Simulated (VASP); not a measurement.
# MgO (Fm-3m) in VASP: further runs

MgO is run at these levels: r2SCAN; tasks: relaxation of cell and atoms, single point.

Program: VASP 6.6.1. These are calculated values, not measurements. Logs are shortened: lines on timing, memory, paths and dates and some standing lists are left out, and cuts for length are marked.

**1. The cell of the first run**

Symmetry: Fm-3m, No. 225, cubic system. Conventional cell: a = 4.217 Å, b = 4.217 Å, c = 4.217 Å, α = 90.00°, β = 90.00°, γ = 90.00°. Mg (site symmetry m-3m) has 6 O at 2.11 Å within 2.8 Å. O (site symmetry m-3m) has 6 Mg at 2.11 Å within 2.8 Å.

**2. Relaxation of cell and atoms, r2SCAN, target pressure 20 GPa, at which the enthalpy is minimised**

Input file POSCAR:

```
MgO
1.0
    0.0000000000      2.1085000000      2.1085000000
    2.1085000000      0.0000000000      2.1085000000
    2.1085000000      2.1085000000      0.0000000000
Mg O
1 1
Direct
    0.0000000000      0.0000000000      0.0000000000
    0.5000000000      0.5000000000      0.5000000000
```

Input file INCAR.step1:

```
SYSTEM = MgO
PREC     = Accurate       ! precision mode
ENCUT    = 660            ! plane-wave cutoff, eV
ISMEAR   = 0              ! smearing method
SIGMA    = 0.01           ! smearing width, eV
LREAL    = .False.        ! projectors in reciprocal space
LASPH    = .True.         ! aspherical terms in the spheres
NELM     = 120            ! most SCF steps
GGA      = PE             ! functional
ALGO     = Normal         ! electronic algorithm
EDIFF    = 1E-5           ! SCF threshold, eV
LWAVE    = .True.         ! write WAVECAR
LCHARG   = .False.        ! write CHGCAR
GGA_COMPAT= .False.      
IBRION   = 2              ! ionic algorithm
ISIF     = 3              ! what is computed and relaxed
EDIFFG   = -0.005         ! ionic threshold
NELMIN   = 4            
NSW      = 100            ! ionic steps
```

Input file INCAR.step2:

```
SYSTEM = MgO
PREC     = Accurate       ! precision mode
ENCUT    = 660            ! plane-wave cutoff, eV
EDIFF    = 1E-7           ! SCF threshold, eV
ISMEAR   = 0              ! smearing method
SIGMA    = 0.01           ! smearing width, eV
LREAL    = .False.        ! projectors in reciprocal space
LASPH    = .True.         ! aspherical terms in the spheres
NELM     = 120            ! most SCF steps
ALGO     = Normal         ! electronic algorithm
ISIF     = 3              ! what is computed and relaxed
LWAVE    = .False.        ! write WAVECAR
LCHARG   = .False.        ! write CHGCAR
METAGGA  = R2SCAN         ! meta-GGA
LMIXTAU  = .True.       
IBRION   = 2              ! ionic algorithm
NSW      = 80             ! ionic steps
EDIFFG   = -0.03          ! ionic threshold
PSTRESS  = 200.0        
ISTART   = 1            
GGA_COMPAT= .False.      
NELMIN   = 4
```

Input file KPOINTS:

```
Automatic mesh
0
Gamma
  8 8 8
  0 0 0
```

Potentials or basis: VASP PAW PBE potentials, release 64 (Mg, O).

Launch:

```console
> cat potpaw_PBE.64/Mg/POTCAR potpaw_PBE.64/O/POTCAR > POTCAR
> cp INCAR.step1 INCAR
> mpirun -np 1 vasp_std > vasp.out
> cp INCAR.step2 INCAR
> mpirun -np 1 vasp_std > vasp.out
```

OUTCAR:

```text
SYSTEM = MgO
   PREC = Accurate
   ENCUT = 660
   EDIFF = 1E-7
   ISMEAR = 0
   LREAL = .False.
   LASPH = .True.
   NELM = 120
   ISIF = 3
   METAGGA = R2SCAN
   IBRION = 2
   NSW = 80
   EDIFFG = -0.03
   PSTRESS = 200.0
   ISTART = 1
   NELMIN = 4

 ion  position               nearest neighbor table
   1  0.000  0.000  0.000-   2 2.11   2 2.11   2 2.11   2 2.11   2 2.11   2 2.11
   2  0.500  0.500  0.500-   1 2.11   1 2.11   1 2.11   1 2.11   1 2.11   1 2.11

  LATTYP: Found a face centered cubic cell.
 ALAT       =     4.2170000000

  Lattice vectors:

 A1 = (   0.0000000000,   2.1085000000,   2.1085000000)
 A2 = (   2.1085000000,   0.0000000000,   2.1085000000)
 A3 = (   2.1085000000,   2.1085000000,   0.0000000000)

Analysis of symmetry for initial positions (statically):
=====================================================================
 Subroutine PRICEL returns:
 Original cell was already a primitive cell.

 Routine SETGRP: Setting up the symmetry group for a
 face centered cubic supercell.

 Subroutine GETGRP returns: Found 48 space group operations
 (whereof 48 operations were pure point group operations)
 out of a pool of 48 trial point group operations.

The static configuration has the point symmetry O_h .

Analysis of symmetry for dynamics (positions and initial velocities):
=====================================================================
 Subroutine PRICEL returns:
 Original cell was already a primitive cell.

 Routine SETGRP: Setting up the symmetry group for a
 face centered cubic supercell.

 Subroutine GETGRP returns: Found 48 space group operations
 (whereof 48 operations were pure point group operations)
 out of a pool of 48 trial point group operations.

The dynamic configuration has the point symmetry O_h .

 Subroutine INISYM returns: Found 48 space group operations
 (whereof 48 operations are pure point group operations),
 and found     1 'primitive' translations

----------------------------------------------------------------------------------------

                                     Primitive cell

  volume of cell :      18.7478

  direct lattice vectors                    reciprocal lattice vectors
     0.000000000  2.108500000  2.108500000    -0.237135404  0.237135404  0.237135404
     2.108500000  0.000000000  2.108500000     0.237135404 -0.237135404  0.237135404
     2.108500000  2.108500000  0.000000000     0.237135404  0.237135404 -0.237135404

  length of vectors
     2.981869296  2.981869296  2.981869296     0.410730569  0.410730569  0.410730569

  position of ions in fractional coordinates (direct lattice)
     0.000000000  0.000000000  0.000000000
     0.500000000  0.500000000  0.500000000

  ion indices of the primitive-cell ions
   primitive index   ion index
                 1           1
                 2           2

----------------------------------------------------------------------------------------

 KPOINTS: Automatic mesh

Automatic generation of k-mesh.
 Grid dimensions read from file:
 generate k-points for:    8    8    8

 Generating k-lattice:

  Cartesian coordinates                     Fractional coordinates (reciprocal lattice)
    -0.029641926  0.029641926  0.029641926     0.125000000  0.000000000  0.000000000
     0.029641926 -0.029641926  0.029641926     0.000000000  0.125000000  0.000000000
     0.029641926  0.029641926 -0.029641926     0.000000000  0.000000000  0.125000000

  Length of vectors
     0.051341321  0.051341321  0.051341321

  Shift w.r.t. Gamma in fractional coordinates (k-lattice)
     0.000000000  0.000000000  0.000000000

 Subroutine IBZKPT returns following result:
 ===========================================

 Found     29 irreducible k-points:

 Following reciprocal coordinates:
            Coordinates               Weight
  0.000000  0.000000  0.000000      1.000000
  0.125000  0.000000  0.000000      8.000000
  0.250000  0.000000  0.000000      8.000000
  0.375000  0.000000  0.000000      8.000000
  0.500000  0.000000  0.000000      4.000000
  0.125000  0.125000  0.000000      6.000000
[... 16 lines left out ...]
  0.500000  0.250000  0.125000     48.000000
 -0.375000  0.250000  0.125000     24.000000
 [... further k-points ...]
   k-points           NKPTS =     29   k-points in BZ     NKDIM =     29   number of bands    NBANDS=      8
   number of dos      NEDOS =    301   number of ions     NIONS =      2
   total plane-waves  NPLWV =  21952
   dimension x,y,z NGX =    28 NGY =   28 NGZ =   28
   dimension x,y,z NGXF=    56 NGYF=   56 NGZF=   56
   ions per type =               1   1
   NGX,Y,Z   is equivalent  to a cutoff of  15.61, 15.61, 15.61 a.u.
   NGXF,Y,Z  is equivalent  to a cutoff of  31.22, 31.22, 31.22 a.u.
 SYSTEM =  MgO
   PREC   = accura    normal or accurate (medium, high low for compatibility)
   ISTART =      1    job   : 0-new  1-cont  2-samecut
   ICHARG =      0    charge: 1-file 2-atom 10-const
   ISPIN  =      1    spin polarized calculation?
   LNONCOLLINEAR =      F non collinear calculations
   LSORBIT =      F    spin-orbit coupling
   LASPH  =      T    aspherical Exc in radial PAW
   ENCUT  =  660.0 eV  48.51 Ry    6.96 a.u.   6.25  6.25  6.25*2*pi/ulx,y,z
   NELM   =    120;   NELMIN=  4; NELMDL=  0     # of ELM steps
   EDIFF  = 0.1E-06   stopping-criterion for ELM
   LREAL  =      F    real-space projection
   EDIFFG = -.3E-01   stopping-criterion for IOM
   NSW    =     80    number of steps for IOM
   IBRION =      2    ionic relax: 0-MD 1-quasi-New 2-CG
   NFREE  =      1    steps in history (QN), initial steepest desc. (CG)
   ISIF   =      3    stress and relaxation
   ISYM   =      2    0-nonsym 1-usesym 2-fastsym
   POTIM  = 0.5000    time-step for ionic-motion
   TEBEG  =    0.0;   TEEND  =   0.0 temperature during run
   PSTRESS=  200.0 pullay stress
   NELECT =       8.0000    total number of electrons
   NUPDOWN=      -1.0000    fix difference up-down
   EMIN   =  10.00;   EMAX   =-10.00  energy-range for DOS
   EFERMI =   0.00;   METHOD = LEGACY
   ISMEAR =     0;   SIGMA  =   0.01  broadening in eV -4-tet -1-fermi 0-gaus
   EFERMI_NEDOS =   21; number of points for ismear=-14 and -15
   IALGO  =     38    algorithm
   IMIX   =      4    mixing-type and parameters
     AMIX     =   0.40;   BMIX     =  1.00
     AMIX_MAG =   1.60;   BMIX_MAG =  1.00
  volume/ion in A,a.u.               =       9.37        63.26
  Fermi-wavevector in a.u.,A,eV,Ry     =   1.232503  2.329092 20.668107  1.519063
  Thomas-Fermi vector in A             =   2.367270
   LORBIT       =      0    0 simple, 1 ext, 2 COOP (PROOUT), +10 PAW based schemes
   METAGGA = R2SCAN    functional components
   LHFCALC =     F    Hartree Fock is set to
   AEXX    =    0.0000 exact exchange contribution
   IVDW    =     0    specifies the selected vdW correction
   LEPSILON=     F    determine dielectric tensor
   LRPA    =     F    only Hartree local field effects (RPA)
 conjugate gradient relaxation of ions
 non-spin polarized calculation
 Gauss-broadening in eV      SIGMA  =   0.01
  energy-cutoff  :      660.00
  volume of cell :       18.75
 maximum number of plane-waves:       740
 NGX is ok and might be reduce to    28

--------------------------------------- Ionic step        1  -------------------------------------------

 number of electron       7.9999999 magnetization

 Free energy of the ion-electron system (eV)
  ---------------------------------------------------
  ext. energy  EPLUGINS =         0.00000000
  ---------------------------------------------------
  free energy    TOTEN  =       -16.16552318 eV

  energy without entropy =      -16.16552318  energy(sigma->0) =      -16.16552318

------------------------ aborting loop because EDIFF is reached ----------------------------------------

  FORCE on cell =-STRESS in cart. coord.  units (eV):
  Direction    XX          YY          ZZ          XY          YZ          ZX
  --------------------------------------------------------------------------------------
  -------------------------------------------------------------------------------------
  Total       -0.3402015     -0.3402015     -0.3402015      0.0000000     -0.0000000     -0.0000000
  in kB      -29.0734077    -29.0734077    -29.0734077      0.0000000     -0.0000000     -0.0000000
  external PRESSURE =    -229.0734077 kB  Pullay stress =     200.0000000 kB
[... 61 lines left out ...]
  enthalpy is  TOTEN    =       -13.8741326117 eV   P V=        1.9150618796

--------------------------------------- Ionic step        3  -------------------------------------------

 number of electron       8.0000001 magnetization

 Free energy of the ion-electron system (eV)
  ---------------------------------------------------
  ext. energy  EPLUGINS =         0.00000000
  ---------------------------------------------------
  free energy    TOTEN  =       -16.07495766 eV

  energy without entropy =      -16.07495766  energy(sigma->0) =      -16.07495766

 E-fermi :   3.6873     XC(G=0): -12.1589

 val. band max:        3.6136755994   @ k =   0.0000   0.0000   0.0000
 cond. band min:      10.3931895171   @ k =   0.0000   0.0000   0.0000
 fundamental gap:      6.7795139177
 Fermi energy:         3.6872580534

 k-point     1 :       0.0000    0.0000    0.0000
  band No.  band energies     occupation
      1     -15.1715      2.00000
      2       3.6137      2.00000
      3       3.6137      2.00000
      4       3.6137      2.00000
      5      10.3932      0.00000
      6      21.0865      0.00000
      7      21.0865      0.00000
      8      21.0865      0.00000
[... 243 lines left out ...]
 k-point    24 :      -0.3750    0.2500    0.1250
  band No.  band energies     occupation
      1     -13.4638      2.00000
      2      -0.8287      2.00000
      3       1.4184      2.00000
      4       2.4516      2.00000
      5      15.0667      0.00000
      6      17.9872      0.00000
      7      19.5778      0.00000
      8      23.1394      0.00000

 [... further k-points ...]

------------------------ aborting loop because EDIFF is reached ----------------------------------------

  FORCE on cell =-STRESS in cart. coord.  units (eV):
  Direction    XX          YY          ZZ          XY          YZ          ZX
  --------------------------------------------------------------------------------------
  -------------------------------------------------------------------------------------
  Total        2.0617342      2.0617342      2.0617342      0.0000000      0.0000000      0.0000000
  in kB      196.9685764    196.9685764    196.9685764      0.0000000      0.0000000      0.0000000
  external PRESSURE =      -3.0314236 kB  Pullay stress =     200.0000000 kB
[... 17 lines left out ...]
  FREE ENERGIE OF THE ION-ELECTRON SYSTEM (eV)
  ---------------------------------------------------
  free  energy   TOTEN  =       -16.0749576588 eV

  energy  without entropy=      -16.0749576588  energy(sigma->0) =      -16.07495766

  enthalpy is  TOTEN    =       -13.9814925305 eV   P V=        2.0934651283

 reached required accuracy - stopping structural energy minimisation
```

Run time: 1.8 min. Hardware: 1 thread of Intel Xeon 8481C, shared host; peak memory 0.18 GiB.

What came out:

* Free energy: -16.0750 eV
* Relaxed volume: 8.39 Å³/atom
* Relaxed cell: a = 2.873 Å, b = 2.873 Å, c = 2.873 Å, α = 60.00°, β = 60.00°, γ = 60.00°
* Space group after relaxing (to 0.1 Å): Fm-3m (No. 225)
* Energy change on relaxing (the run minimises the enthalpy): +45.3 meV/atom
* Ionic steps: 3
* Pressure after relaxing: 19.7 GPa
* Band gap on the k mesh: 6.78 eV

Step by step:
| step | energy change (eV) | largest force (eV/Å) | pressure (GPa) | volume (Å³) |
| --- | --- | --- | --- | --- |
| 1 | 0.0000 | 0.0000 | -2.91 | 18.75 |
| 2 | 0.3763 | 0.0000 | 46.28 | 15.34 |
| 3 | 0.0906 | 0.0000 | 19.70 | 16.77 |

Final structure:
```
Mg O
1.0
     0.00000    2.03160    2.03160
     2.03160    0.00000    2.03160
     2.03160    2.03160    0.00000
Mg O
1 1
Direct
  0.00000 0.00000 0.00000
  0.50000 0.50000 0.50000
```

Caveat: the cell is relaxed towards a set pressure, so the run minimises the enthalpy, not the energy; the PAW data sets were made with another functional, which shifts forces and pressure a little. r2SCAN opens gaps a little over a GGA but as a rule still falls short of measured ones.

**3. Single point, r2SCAN**

This run uses another cell than the first one, of 8.80 Å³/atom.

Input file POSCAR:

```
MgO
1.0
    0.0000000000      2.0648853891      2.0648853891
    2.0648853891      0.0000000000      2.0648853891
    2.0648853891      2.0648853891      0.0000000000
Mg O
1 1
Direct
    0.0000000000      0.0000000000      0.0000000000
    0.5000000000      0.5000000000      0.5000000000
```

Input file INCAR.step1:

```
SYSTEM = MgO
ALGO     = Normal         ! electronic algorithm
EDIFF    = 1E-5           ! SCF threshold, eV
ENCUT    = 660            ! plane-wave cutoff, eV
GGA      = PE             ! functional
GGA_COMPAT= .False.      
ISMEAR   = 0              ! smearing method
LASPH    = .True.         ! aspherical terms in the spheres
LCHARG   = .False.        ! write CHGCAR
LREAL    = .False.        ! projectors in reciprocal space
LWAVE    = .True.         ! write WAVECAR
NBANDS   = 11             ! bands
NELM     = 120            ! most SCF steps
PREC     = Accurate       ! precision mode
SIGMA    = 0.01           ! smearing width, eV
```

Input file INCAR.step2:

```
SYSTEM = MgO
ALGO     = Normal         ! electronic algorithm
EDIFF    = 1E-6           ! SCF threshold, eV
ENCUT    = 660            ! plane-wave cutoff, eV
GGA_COMPAT= .False.      
ISIF     = 2              ! what is computed and relaxed
ISMEAR   = 0              ! smearing method
ISTART   = 1            
LASPH    = .True.         ! aspherical terms in the spheres
LCHARG   = .False.        ! write CHGCAR
LMIXTAU  = .True.       
LREAL    = .False.        ! projectors in reciprocal space
LWAVE    = .False.        ! write WAVECAR
METAGGA  = R2SCAN         ! meta-GGA
NBANDS   = 11             ! bands
NELM     = 120            ! most SCF steps
PREC     = Accurate       ! precision mode
SIGMA    = 0.01           ! smearing width, eV
```

Input file KPOINTS:

```
k-points
0
Gamma
  8 8 8
  0 0 0
```

Potentials or basis: VASP PAW PBE potentials, release 64 (Mg, O).

Launch:

```console
> cat potpaw_PBE.64/Mg/POTCAR potpaw_PBE.64/O/POTCAR > POTCAR
> cp INCAR.step1 INCAR
> mpirun -np 1 vasp_std > vasp.out
> cp INCAR.step2 INCAR
> mpirun -np 1 vasp_std > vasp.out
```

Wall time 19 s (1 thread of Intel Xeon 8481C, shared host); peak memory 0.15 GiB.

Results (log left out):

* Free energy: -16.1445 eV
* Pressure: 8.5 GPa
* Band gap on the k mesh: 6.23 eV

Levels at points of the mesh, in eV from the valence-band top:
```csv
k point,band 1,band 2,band 3,band 4,band 5,band 6,band 7,band 8,band 9
"(0.00, 0.00, 0.00)",-18.51,0.00,0.00,0.00,6.23,17.19,17.19,17.19,21.51
"(0.50, 0.00, 0.00)",-17.11,-4.88,-0.74,-0.74,9.21,14.52,18.06,18.06,23.34
"(0.50, 0.50, 0.00)",-16.84,-4.35,-1.46,-1.46,10.11,11.75,14.97,21.33,21.33
```

Caveat: the cell stands under pressure; the PAW data sets were made with another functional, which shifts forces and pressure a little.

**4. Single point, r2SCAN**

This run uses another cell than the first one, of 8.42 Å³/atom.

Input file POSCAR:

```
MgO
1.0
    0.0000000000      2.0345617041      2.0345617041
    2.0345617041      0.0000000000      2.0345617041
    2.0345617041      2.0345617041      0.0000000000
Mg O
1 1
Direct
    0.0000000000      0.0000000000      0.0000000000
    0.5000000000      0.5000000000      0.5000000000
```

Input file INCAR.step1:

```
SYSTEM = MgO
PREC     = Accurate       ! precision mode
ENCUT    = 660            ! plane-wave cutoff, eV
ISMEAR   = 0              ! smearing method
SIGMA    = 0.01           ! smearing width, eV
LREAL    = .FALSE.        ! projectors in reciprocal space
LASPH    = .TRUE.         ! aspherical terms in the spheres
NELM     = 120            ! most SCF steps
NBANDS   = 11             ! bands
GGA      = PE             ! functional
ALGO     = Normal         ! electronic algorithm
EDIFF    = 1E-5           ! SCF threshold, eV
LWAVE    = .TRUE.         ! write WAVECAR
LCHARG   = .FALSE.        ! write CHGCAR
GGA_COMPAT= .FALSE.
```

Input file INCAR.step2:

```
SYSTEM = MgO
PREC     = Accurate       ! precision mode
ENCUT    = 660            ! plane-wave cutoff, eV
EDIFF    = 1E-6           ! SCF threshold, eV
ISMEAR   = 0              ! smearing method
SIGMA    = 0.01           ! smearing width, eV
LREAL    = .FALSE.        ! projectors in reciprocal space
LASPH    = .TRUE.         ! aspherical terms in the spheres
NELM     = 120            ! most SCF steps
ALGO     = Normal         ! electronic algorithm
ISIF     = 2              ! what is computed and relaxed
LWAVE    = .FALSE.        ! write WAVECAR
LCHARG   = .FALSE.        ! write CHGCAR
METAGGA  = R2SCAN         ! meta-GGA
LMIXTAU  = .TRUE.       
NBANDS   = 11             ! bands
ISTART   = 1            
GGA_COMPAT= .FALSE.
```

Input file KPOINTS:

```
Automatic mesh
0
G
  8 8 8
  0 0 0
```

Launch:

```console
> cat potpaw_PBE.64/Mg/POTCAR potpaw_PBE.64/O/POTCAR > POTCAR
> cp INCAR.step1 INCAR
> mpirun -np 1 vasp_std > vasp.out
> cp INCAR.step2 INCAR
> mpirun -np 1 vasp_std > vasp.out
```

It took 27 s on 1 thread of Intel Xeon 8481C, shared host; peak memory 0.15 GiB.

It converged, with:

```yaml
Free_energy: -16.0784 eV
Pressure: 18.5 GPa
Band_gap_on_the_k_mesh: 6.73 eV
```

Levels at points of the mesh, in eV from the valence-band top:
```
           k point  band 1  band 2  band 3  band 4  band 5  band 6  band 7  band 8
(0.00, 0.00, 0.00)  -18.76    0.00    0.00    0.00    6.73   17.45   17.45   17.45
(0.50, 0.00, 0.00)  -17.24   -5.09   -0.80   -0.80    9.52   15.07   18.55   18.55
(0.50, 0.50, 0.00)  -16.96   -4.54   -1.53   -1.53   10.16   12.28   15.50   22.08
```

Caveat: the cell stands under pressure; the PAW data sets were made with another functional, which shifts forces and pressure a little.

**5. Overview**

```csv
task,cell,gap on the mesh (eV),pressure (GPa)
relaxation of cell and atoms,"relaxed to 20 GPa from a = 2.982 Å, angles 60.0°, 2 atoms",6.78,19.7
single point,"a = 2.920 Å, angles 60.0°, 2 atoms",6.23,8.5
single point,"a = 2.877 Å, angles 60.0°, 2 atoms",6.73,18.5
```

Alike in all rows: level r2SCAN; potentials or basis VASP PAW PBE potentials, release 64 (Mg, O); no spin polarisation; k mesh 8 × 8 × 8; cutoff (eV) 660; smearing gaussian 0.01 eV.

Caveats: the PAW data sets were made with another functional, which shifts forces and pressure a little; the cell stands under pressure (at least some runs); the cell is relaxed towards a set pressure, so the run minimises the enthalpy, not the energy (at least some runs).

Total energies depend on the potentials used, so only differences within one code and one set of settings carry meaning.
